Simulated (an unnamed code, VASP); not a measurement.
Two plane-wave programs on TiSe

The input POSCAR:

```
TiSe
1.0
    3.4034008100      0.0000000000      0.0000000000
    0.0000000000      3.4034008100      0.0000000000
    0.0000000000      0.0000000000      3.4034008100
Ti Se
1 1
Direct
    0.0000000000      0.0000000000      0.0000000000
    0.5000000000      0.5000000000      0.5000000000
```

File INCAR.step1:

```
PREC     = Accurate       # precision mode
ENCUT    = 520            # plane-wave cutoff, eV
EDIFF    = 1E-5           # SCF threshold, eV
ISMEAR   = -1             # smearing method
SIGMA    = 0.05           # smearing width, eV
LREAL    = False          # projectors in reciprocal space
LASPH    = True           # aspherical terms in the spheres
NELM     = 60             # most SCF steps
ALGO     = Normal         # electronic algorithm
ISIF     = 2              # what is computed and relaxed
LWAVE    = True           # write WAVECAR
GGA      = PE             # functional
NBANDS   = 16             # bands
```

INCAR.step2

```
PREC     = Accurate       # precision mode
ENCUT    = 520            # plane-wave cutoff, eV
EDIFF    = 1E-6           # SCF threshold, eV
ISMEAR   = -1             # smearing method
SIGMA    = 0.05           # smearing width, eV
LREAL    = False          # projectors in reciprocal space
LASPH    = True           # aspherical terms in the spheres
NELM     = 60             # most SCF steps
ALGO     = Normal         # electronic algorithm
ISIF     = 2              # what is computed and relaxed
LWAVE    = False          # write WAVECAR
LCHARG   = True           # write CHGCAR
GGA      = PE             # functional
LHFCALC  = True           # exact exchange
AEXX     = 0.1            # exact-exchange fraction
HFSCREEN = 0.2            # screening, 1/A
PRECFOCK = Normal       
LELF     = True           # ELF
LVHAR    = True         
ISTART   = 1            
NBANDS   = 16             # bands
```

File KPOINTS:

```
regular mesh
0
Gamma
  4 4 4
```

input

```
crystal:
  lattice:
    - [3.40340081, 0.0, 0.0]
    - [0.0, 3.40340081, 0.0]
    - [0.0, 0.0, 3.40340081]
  atoms:
    - { symbol: Ti, position: [0.0, 0.0, 0.0] }
    - { symbol: Se, position: [0.5, 0.5, 0.5] }
hamiltonian:
  xc: { exchange: pbe, correlation: pbe, exx: { coeff: 0.1, omega: 0.2 } }
  pseudopotentials: { kind: paw }
kpoints:
  mp_grid: { grid: [4, 4, 4] }
scf:
  occupations: { method: fermi_dirac, width: 0.05 }
output:
  forces: true
  stress: true
  eigenvalues: true
```

Alike in both runs: task single point; functional PBE-based screened hybrid with a share of 0.1 of exact exchange and HFSCREEN = 0.2; k mesh 4 × 4 × 4; occupations fermi-dirac, width 0.05 eV; no spin polarisation.

|  | VASP | unnamed code |
| --- | --- | --- |
| version | VASP 6.6.1 | unnamed code |
| potentials or method | VASP PAW PBE potentials, release 64 (Ti_sv, Se) | unnamed-code PAW |
| plane-wave cutoff (eV) | 520 | 420 |
| valence electrons in the cell | 18 | 28 |

```tsv
	VASP	unnamed code	unnamed code less VASP
gap on the k mesh at the Fermi level (eV)	none	none	-
pressure (GPa)	-14.7	-14.7	-0.03
```

VASP's potentials were made for PBE, not for PBE-based screened hybrid. A gap of «none» marks a metal or a gap that the smearing closes. VASP's potentials hold 18 valence electrons a cell and the unnamed code's 28, so a difference there can come from the potentials and not from the codes.

The k mesh is coarse, so the values compare programs but aren't converged.

Cost of the runs:

|  | VASP | unnamed code |
| --- | --- | --- |
| wall time | not given | 10 s |
| run on | 1 core | 2 threads |
| processor | Intel Xeon Platinum 8375C (Ice Lake) | AMD EPYC 7R13 (Zen 3) |
| GPUs | none | 1 NVIDIA H100 GPU |
| launch command | `mpirun -np 1 vasp_std > vasp.out` | not recorded |

Each time is that of a single run on a host shared with other jobs, which can slow it. A run may also have computed things that aren't shown. The unnamed code was a development build. These times show the scale of the cost.
